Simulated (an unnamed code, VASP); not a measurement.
# Two plane-wave programs on TiSn3O8

```xyz
12
Lattice="-3.1766 3.3840 3.3784 3.1766 -3.3840 3.3784 3.1766 3.3840 -3.3784" Properties=species:S:1:pos:R:3 pbc="T T T"
Ti    0.0000    3.3840    0.0000
Sn    4.7571    0.0000    0.0000
Sn    1.5961    0.0000    0.0000
Sn    0.0000    0.0000    3.3784
O     1.6651    1.2825    3.3784
O     1.5115    4.6665    0.0000
O     3.1766    0.0000    1.3536
O     0.0000    0.0000    1.3245
O     1.6651   -1.2825    3.3784
O     1.5115    2.1016    0.0000
O     0.0000    3.3840    2.0247
O     0.0000    0.0000    5.4323
```

Alike in both runs: functional PBE; k mesh 4 × 4 × 4; occupations gaussian, width 0.1 eV; collinear spin.

The unnamed code relaxed the structure, and its values are those at the end. VASP's run is a single point on that final structure, the one shown.

```csv
,VASP,unnamed code
version,VASP 6.6.1,unnamed code
potentials or method,"VASP PAW PBE potentials, release 64 (Ti_sv, Sn_d, O)","scalar-relativistic, plane waves, PAW"
plane-wave cutoff (eV),520,420
valence electrons in the cell,102,102
```

VASP gave:

* gap on the k mesh at the Fermi level (eV): 1.71
* least direct gap on the mesh (eV): 1.71
* pressure (GPa): 0.6
* rms of the force components (eV/Å): 0.008
* net moment per atom (μB): 0.00

Q: Estimate the unnamed code's values.

A: gap on the k mesh at the Fermi level (eV): 1.73; least direct gap on the mesh (eV): 1.73; pressure (GPa): 0.0; rms of the force components (eV/Å): 0.005; net moment per atom (μB): 0.00.

The unnamed code's warnings: seeded moment not kept.

Cost of the runs:

- unnamed code: 58 s of wall time on 4 threads of an Arm Neoverse V2, started by `dft run input.yaml --threads 4 --pin off --max-ram 8192MiB --backend cpu --events-out ev --progress --plain --runs-dir out`.

Each run was timed once on a host shared with other jobs, which can slow it. The unnamed code's time covers its whole relaxation, of 8 steps. The unnamed code was a development build. These times show the scale of the cost.
